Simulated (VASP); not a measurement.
# AlCo (P4mm) in VASP: notebook

Runs on AlCo. Level: PBE. Tasks: single point.

Program: VASP 6.6.1. These are calculated values, not measurements. Logs are shortened: lines on timing, memory, paths and dates and some standing lists are left out, and cuts for length are marked.

### 1 The cell of the first run

It takes space group P4mm (No. 99, tetragonal). Conventional cell: a = 2.852 Å, b = 2.852 Å, c = 10.056 Å, α = 90.00°, β = 90.00°, γ = 90.00°. Al (site symmetry 4mm) has 8 Co at 2.47 Å and 5 Al at 2.85 Å within 3.3 Å. Within 3.3 Å of Al (site symmetry 4mm) lie 8 Co at 2.47 Å and 6 Al at 2.85 Å. Within 3.3 Å of Al (site symmetry 4mm) lie 4 Co at 2.47 Å and 5 Al at 2.85 Å. Co (site symmetry 4mm) has 4 Al at 2.47 Å and 5 Co at 2.85 Å within 3.3 Å. Within 3.3 Å of Co (site symmetry 4mm) lie 8 Al at 2.47 Å and 6 Co at 2.85 Å. Co (site symmetry 4mm) has 8 Al at 2.47 Å and 5 Co at 2.85 Å within 3.3 Å.

### 2 Single point, PBE (the distance across one plane changed)

INCAR reads:

```
SYSTEM = AlCo
ALGO = Fast ; EDIFF = 1E-7
ENCUT = 520 ; GGA = PE
ISIF = 2 ; ISMEAR = 0
LASPH = .True. ; LCHARG = .False.
LREAL = .False. ; LWAVE = .False.
NBANDS = 27 ; NELM = 100
PREC = Accurate ; SIGMA = 0.15
```

KPOINTS reads:

```
k-points
0
Gamma
  21 21 7
  0 0 0
```

POSCAR reads:

```
AlCo
1.0
    0.0000000000     -2.8519024102      0.0000000000
    0.0000000000      0.0000000000     -2.8519024102
   10.0557072306      0.0000000000      0.0000000000
Al Co
3 3
Direct
    1.0000000000      1.0000000000      0.2126935643
    1.0000000000      1.0000000000      0.4963038907
    1.0000000000      1.0000000000      0.7799142172
    0.5000000000      0.5000000000      0.0708884011
    0.5000000000      0.5000000000      0.3544987275
    0.5000000000      0.5000000000      0.6381090540
```

Potentials or basis: VASP PAW PBE potentials, release 64 (Al, Co).

The run is started by

```sh
$ cat potpaw_PBE.64/Al/POTCAR potpaw_PBE.64/Co/POTCAR > POTCAR
$ mpirun -np 1 vasp_std > vasp.out
```

OUTCAR:

```text
SYSTEM = AlCo
   EDIFF = 1E-7
   ENCUT = 520
   GGA = PE
   ISIF = 2
   ISMEAR = 0
   LASPH = .True.
   LREAL = .False.
   NELM = 100
   PREC = Accurate

 ion  position               nearest neighbor table
   1  0.000  0.000  0.213-   4 2.47   4 2.47   4 2.47   4 2.47   5 2.47   5 2.47   5 2.47   5 2.47
                             2 2.85
   2  0.000  0.000  0.496-   5 2.47   5 2.47   5 2.47   5 2.47   6 2.47   6 2.47   6 2.47   6 2.47
                             1 2.85   3 2.85
   3  0.000  0.000  0.780-   6 2.47   6 2.47   6 2.47   6 2.47   2 2.85
   4  0.500  0.500  0.071-   1 2.47   1 2.47   1 2.47   1 2.47   5 2.85
   5  0.500  0.500  0.354-   2 2.47   2 2.47   2 2.47   2 2.47   1 2.47   1 2.47   1 2.47   1 2.47
                             4 2.85   6 2.85
   6  0.500  0.500  0.638-   3 2.47   3 2.47   3 2.47   3 2.47   2 2.47   2 2.47   2 2.47   2 2.47
                             5 2.85

  LATTYP: Found a simple tetragonal cell.
 ALAT       =     2.8519024102
 C/A-ratio  =     3.5259647015

  Lattice vectors:

 A1 = (   0.0000000000,  -2.8519024102,   0.0000000000)
 A2 = (   0.0000000000,   0.0000000000,  -2.8519024102)
 A3 = (  10.0557072306,   0.0000000000,   0.0000000000)

Analysis of symmetry for initial positions (statically):
=====================================================================
 Subroutine PRICEL returns:
 Original cell was already a primitive cell.

 Routine SETGRP: Setting up the symmetry group for a
 simple tetragonal supercell.

 Subroutine GETGRP returns: Found  8 space group operations
 (whereof  8 operations were pure point group operations)
 out of a pool of 16 trial point group operations.

The static configuration has the point symmetry C_4v.

Analysis of symmetry for dynamics (positions and initial velocities):
=====================================================================
 Subroutine PRICEL returns:
 Original cell was already a primitive cell.

 Routine SETGRP: Setting up the symmetry group for a
 simple tetragonal supercell.

 Subroutine GETGRP returns: Found  8 space group operations
 (whereof  8 operations were pure point group operations)
 out of a pool of 16 trial point group operations.

The dynamic configuration has the point symmetry C_4v.

 Subroutine INISYM returns: Found  8 space group operations
 (whereof  8 operations are pure point group operations),
[... 104 lines left out ...]
   EDIFF  = 0.1E-06   stopping-criterion for ELM
   LREAL  =      F    real-space projection
   EDIFFG = 0.1E-05   stopping-criterion for IOM
   NSW    =      0    number of steps for IOM
   IBRION =     -1    ionic relax: 0-MD 1-quasi-New 2-CG
   NFREE  =      0    steps in history (QN), initial steepest desc. (CG)
   ISIF   =      2    stress and relaxation
   ISYM   =      2    0-nonsym 1-usesym 2-fastsym
   POTIM  = 0.5000    time-step for ionic-motion
   TEBEG  =    0.0;   TEEND  =   0.0 temperature during run
   PSTRESS=    0.0 pullay stress
   NELECT =      36.0000    total number of electrons
   NUPDOWN=      -1.0000    fix difference up-down
   EMIN   =  10.00;   EMAX   =-10.00  energy-range for DOS
   EFERMI =   0.00;   METHOD = LEGACY
   ISMEAR =     0;   SIGMA  =   0.15  broadening in eV -4-tet -1-fermi 0-gaus
   EFERMI_NEDOS =   21; number of points for ismear=-14 and -15
   IALGO  =     68    algorithm
   IMIX   =      4    mixing-type and parameters
     AMIX     =   0.40;   BMIX     =  1.00
     AMIX_MAG =   1.60;   BMIX_MAG =  1.00
  volume/ion in A,a.u.               =      13.63        91.99
  Fermi-wavevector in a.u.,A,eV,Ry     =   1.245322  2.353317 21.100283  1.550827
  Thomas-Fermi vector in A             =   2.379549
   LORBIT       =      0    0 simple, 1 ext, 2 COOP (PROOUT), +10 PAW based schemes
   GGA     = PE    functional components
   LHFCALC =     F    Hartree Fock is set to
   AEXX    =    0.0000 exact exchange contribution
   IVDW    =     0    specifies the selected vdW correction
   LEPSILON=     F    determine dielectric tensor
   LRPA    =     F    only Hartree local field effects (RPA)
 non-spin polarized calculation
 RMM-DIIS sequential band-by-band and
 Gauss-broadening in eV      SIGMA  =   0.15
  energy-cutoff  :      520.00
  volume of cell :       81.79
 maximum number of plane-waves:      2237
 NGX is ok and might be reduce to    24

 number of electron      35.9999993 magnetization

 Free energy of the ion-electron system (eV)
  ---------------------------------------------------
  ext. energy  EPLUGINS =         0.00000000
  ---------------------------------------------------
  free energy    TOTEN  =       -33.95274802 eV

  energy without entropy =      -33.89520620  energy(sigma->0) =      -33.92397711

 E-fermi :   8.3494     XC(G=0): -11.3560

 val. band max:        8.3449025118   @ k =   0.3333   0.1429   0.4286
 cond. band min:       8.3498167887   @ k =   0.4762   0.3333   0.0000
 fundamental gap:      0.0049142769
 Fermi energy:         8.3494453366

 k-point     1 :       0.0000    0.0000    0.0000
  band No.  band energies     occupation
      1      -2.1813      2.00000
      2      -0.7878      2.00000
      3       0.6791      2.00000
      4       3.5664      2.00000
      5       4.5923      2.00000
      6       5.5728      2.00000
[... 709 lines left out ...]
     26      14.6304      0.00000
     27      15.6072      0.00000

 [... further k-points ...]

------------------------ aborting loop because EDIFF is reached ----------------------------------------

  FORCE on cell =-STRESS in cart. coord.  units (eV):
  Direction    XX          YY          ZZ          XY          YZ          ZX
  --------------------------------------------------------------------------------------
  -------------------------------------------------------------------------------------
  Total       -3.2291124     -3.2802552     -3.2802552      0.0000000      0.0000000      0.0000000
  in kB      -63.2574676    -64.2593416    -64.2593416      0.0000000      0.0000000      0.0000000
  external PRESSURE =     -63.9253836 kB  Pullay stress =       0.0000000 kB

 VOLUME and BASIS-vectors are now :
 -----------------------------------------------------------------------------
  energy-cutoff  :      520.00
  volume of cell :       81.79
      direct lattice vectors                 reciprocal lattice vectors
     0.000000000 -2.851902410  0.000000000     0.000000000 -0.350643134  0.000000000
     0.000000000  0.000000000 -2.851902410     0.000000000  0.000000000 -0.350643134
    10.055707231  0.000000000  0.000000000     0.099446014  0.000000000  0.000000000

 POSITION                                       TOTAL-FORCE (eV/Angst)
 -----------------------------------------------------------------------------------
      2.13878      0.00000      0.00000        -0.746243      0.000000     -0.000000
      4.99069      0.00000      0.00000        -0.239113      0.000000     -0.000000
      7.84259      0.00000      0.00000         0.980688      0.000000     -0.000000
      0.71283     -1.42595     -1.42595        -0.550091      0.000000     -0.000000
      3.56474     -1.42595     -1.42595         0.162903      0.000000      0.000000
      6.41664     -1.42595     -1.42595         0.391856     -0.000000     -0.000000
 -----------------------------------------------------------------------------------
    total drift:                               -0.000510     -0.000000      0.000000

  FREE ENERGIE OF THE ION-ELECTRON SYSTEM (eV)
  ---------------------------------------------------
  free  energy   TOTEN  =       -33.9527480189 eV

  energy  without entropy=      -33.8952061975  energy(sigma->0) =      -33.92397711
```

stdout:

```text
POSCAR found type information on POSCAR AlCo
 POSCAR found :  2 types and       6 ions
 scaLAPACK will be used
 LDA part: xc-table for (Slater+PW92), standard interpolation
 POSCAR, INCAR and KPOINTS ok, starting setup
 FFT: planning ... GRIDC
 FFT: planning ... GRID_SOFT
 FFT: planning ... GRID
 WAVECAR not read
 entering main loop
```

It took 5.8 min on 1 thread of Intel Xeon 6975P-C (Granite Rapids), shared host; peak memory 0.57 GiB.

What came out:

- Free energy: -33.9527 eV
- Pressure: -6.4 GPa
- Largest force: 0.981 eV/Å
- Band gap on the k mesh: zero (bands 18 and 19 overlap by 0.81 eV)

Forces in eV/Å, atoms in the order of the input:
```
Al  -0.746  0.000  0.000
Al  -0.239  0.000  0.000
Al   0.981  0.000  0.000
Co  -0.550  0.000  0.000
Co   0.163  0.000  0.000
Co   0.392  0.000  0.000
```

Levels at points of the mesh, in eV from the Fermi level:
```
           k point  band 15  band 16  band 17  band 18  band 19  band 20  band 21  band 22
(0.00, 0.00, 0.00)    -0.82    -0.63    -0.32    -0.32     0.06     0.59     3.87     5.05
```

Caveat: the cell differs from its parent crystal (the distance across one plane changed); the cell stands under tension; the run has no spin polarisation.

### 3 Single point, PBE (the distance across one plane changed)

Edit INCAR of step 2 so:

```diff
@@ -6,3 +6,3 @@
 LREAL = .False. ; LWAVE = .False.
-NBANDS = 27 ; NELM = 100
+NBANDS = 27 ; NELM = 80
 PREC = Accurate ; SIGMA = 0.15
```

KPOINTS is that of step 2.

POSCAR reads:

```
AlCo
1.0
    0.0000000000     -2.8519024102      0.0000000000
    0.0000000000      0.0000000000     -2.8519024102
   10.5557072306      0.0000000000      0.0000000000
Al Co
3 3
Direct
    1.0000000000      1.0000000000      0.2026187508
    1.0000000000      1.0000000000      0.4727950969
    1.0000000000      1.0000000000      0.7429714430
    0.5000000000      0.5000000000      0.0675305777
    0.5000000000      0.5000000000      0.3377069238
    0.5000000000      0.5000000000      0.6078832699
```

Potentials or basis: VASP PAW PBE potentials, release 64 (Al, Co).

The run is started by

```sh
$ cat potpaw_PBE.64/Al/POTCAR potpaw_PBE.64/Co/POTCAR > POTCAR
$ mpirun -np 1 vasp_std > vasp.out
```

Run time: 9.2 min. Hardware: 1 thread of Intel Xeon 6975P-C (Granite Rapids), shared host; peak memory 0.58 GiB.

The run converged. Its results:

```yaml
Free_energy: -33.5111 eV
Pressure: -5.7 GPa
Largest_force: 0.781 eV/Å
Band_gap_on_the_k_mesh: zero (bands 18 and 19 overlap by 0.73 eV)
```

Forces on the atoms (eV/Å):
```
Al  -0.781  0.000  0.000
Al  -0.270  0.000  0.000
Al   0.465  0.000  0.000
Co  -0.139  0.000  0.000
Co   0.189  0.000  0.000
Co   0.537  0.000  0.000
```

Stress tensor (GPa, compression positive):
```
-5.23  0.00  0.00
 0.00 -5.95  0.00
 0.00  0.00 -5.95
```

Levels at points of the mesh, in eV from the Fermi level:
```tsv
k point	band 16	band 17	band 18	band 19	band 20	band 21
(0.00, 0.00, 0.00)	-0.63	-0.29	-0.29	0.07	0.45	3.40
```

Caveat: the cell differs from its parent crystal (the distance across one plane changed); the cell stands under tension; the run has no spin polarisation. Spin polarisation is off, so any magnetic state and its effect on volume and gap are missing.
